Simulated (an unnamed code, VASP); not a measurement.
# One calculation of HC20, two programs

```
C H
1.0
     7.20155    0.00000    0.00000
    -3.31941    7.79078    0.00000
     0.00000    0.00000   22.79168
C H
40 2
Direct
  0.25011 0.16670 0.17550
  0.25011 0.66670 0.17550
  0.75011 0.16670 0.17550
  0.75011 0.66670 0.17550
  0.24989 0.33330 0.17550
  0.24989 0.83330 0.17550
  0.74989 0.33330 0.17550
  0.74989 0.83330 0.17550
  0.25011 0.41670 0.22913
  0.25011 0.91670 0.22913
  0.75011 0.41670 0.22913
  0.75011 0.91670 0.22913
  0.24989 0.08330 0.22913
  0.24989 0.58330 0.22913
  0.74989 0.08330 0.22913
  0.74989 0.58330 0.22913
  0.25005 0.16765 0.28273
  0.25005 0.66765 0.28273
  0.75005 0.16765 0.28273
  0.75005 0.66765 0.28273
  0.24995 0.33235 0.28273
  0.24995 0.83235 0.28273
  0.74995 0.33235 0.28273
  0.74995 0.83235 0.28273
  0.25006 0.41834 0.33654
  0.25006 0.91834 0.33654
  0.75006 0.41834 0.33654
  0.75006 0.91834 0.33654
  0.24994 0.08166 0.33654
  0.24994 0.58166 0.33654
  0.74994 0.08166 0.33654
  0.74994 0.58166 0.33654
  0.25019 0.17717 0.38574
  0.25019 0.67717 0.38574
  0.75019 0.17717 0.38574
  0.75019 0.67717 0.38574
  0.24981 0.32283 0.38574
  0.24981 0.82283 0.38574
  0.74981 0.32283 0.38574
  0.74981 0.82283 0.38574
  0.99981 0.23456 0.43357
  0.99981 0.41110 0.43357
```

Alike in both runs: task single point; functional LDA; k mesh 4 × 4 × 1; occupations gaussian, width 0.05 eV; no spin polarisation.

```csv
,VASP,unnamed code
version,VASP 6.6.1,unnamed code
potentials or method,"VASP PAW LDA potentials, release 64 (C, H)","scalar-relativistic, plane waves, PAW"
plane-wave cutoff (eV),520,420
valence electrons in the cell,162,162
```

```tsv
	VASP	unnamed code	unnamed code less VASP
gap on the k mesh at the Fermi level (eV)	0.03	0.03	+0.002
least direct gap on the mesh (eV)	0.12	0.11	-0.002
rms of the force components (eV/Å)	1.863	1.868	+0.0059
```

The unnamed code warns that its potentials were made for another functional, while VASP's fit it. LDA's correlation is that of Perdew and Zunger in VASP and of Perdew and Wang (1992) in the unnamed code. Atom by atom the forces differ by 0.030 eV/Å (rms over components).

How long it took:

- unnamed code: 87 s of wall time on 4 threads of an Arm Neoverse N1, started by `dft run input.yaml --threads 4 --pin off --max-ram 12288MiB --backend cpu --events-out ev --progress --plain --runs-dir out`.

Each run was timed once on a host shared with other jobs, which can slow it. A time includes anything else that the run computed. The unnamed code was a development build. These times show the scale of the cost.
